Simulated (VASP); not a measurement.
Crystal: Ho4S.

```
Ho S
1.0
     5.19212    0.00000    0.00000
    -2.59606    4.49650    0.00000
     0.00000    0.00000    5.96603
Ho S
4 1
Direct
  0.50130 0.49870 0.27173
  0.50130 0.00260 0.27173
  0.99740 0.49870 0.27173
  0.33333 0.66667 0.56941
  0.66667 0.33333 0.76482
```

The cell was generated, and may not be a known phase.

- Program: VASP 6.6.1
- Task: relaxation of cell and atoms
- Functional: PBE
- Potentials or basis: VASP PAW PBE potentials, release 64 (Ho_3, S), 4f in core
- Cutoff: 500 eV
- k mesh: 4 × 4 × 3
- Occupations: gaussian, width 0.2 eV
- Spin: no spin polarisation

At the start: pressure 22.6 GPa; volume 27.86 Å³/atom.

**Question.** How do energy, volume and symmetry change on relaxing?

**Answer.** Over 12 steps the energy falls by 1940.3 meV/atom and the volume is 38.19 Å³/atom (+37.1 %); space group P3m1 (No. 156, to 0.1 Å) before and after.

The path:
```tsv
step	energy change (eV)	largest force (eV/Å)	pressure (GPa)	volume (Å³)
1	0.0000	11.4315	22.61	139.29
2	-6.8773	3.0246	-2.19	233.44
3	-6.9807	2.7575	-0.59	210.74
4	-6.9944	2.8869	-1.21	218.04
5	-8.5012	1.9076	-2.32	218.78
6	-8.9253	1.6579	-2.50	218.35
7	-8.9961	1.4870	-2.30	217.89
8	-9.4949	1.2326	-0.23	196.03
9	-9.5194	1.2849	0.61	190.39
10	-9.6966	0.1828	0.02	190.99
11	-9.6983	0.2141	-0.01	191.06
12	-9.7014	0.0784	-0.04	190.96
```

Final structure:
```cif
data_structure
_symmetry_space_group_name_H-M 'P 1'
_symmetry_Int_Tables_number 1
_cell_length_a 6.5912
_cell_length_b 6.5912
_cell_length_c 5.0756
_cell_angle_alpha 90.000
_cell_angle_beta 90.000
_cell_angle_gamma 120.000
_cell_volume 190.96
loop_
_atom_site_label
_atom_site_type_symbol
_atom_site_fract_x
_atom_site_fract_y
_atom_site_fract_z
_atom_site_occupancy
Ho1 Ho 0.50622 0.49378 0.22013 1
Ho2 Ho 0.50622 0.01243 0.22013 1
Ho3 Ho 0.98757 0.49378 0.22013 1
Ho4 Ho 0.33333 0.66667 0.72988 1
S1 S 0.66667 0.33333 0.75915 1
```

Caveat: the volume moved by over 15 % at a fixed basis, so the end points are rough; the run has no spin polarisation; the relaxation stopped at a loose force limit of 0.08 eV/Å, so its end isn't a converged minimum.

The PBE cell relaxation behind this (5 atoms in its input) took 3.5 min on one MPI rank of Intel Xeon 6975P-C (Granite Rapids). The command was `mpirun -np 1 vasp_std > vasp.out`. The host was shared with other jobs.
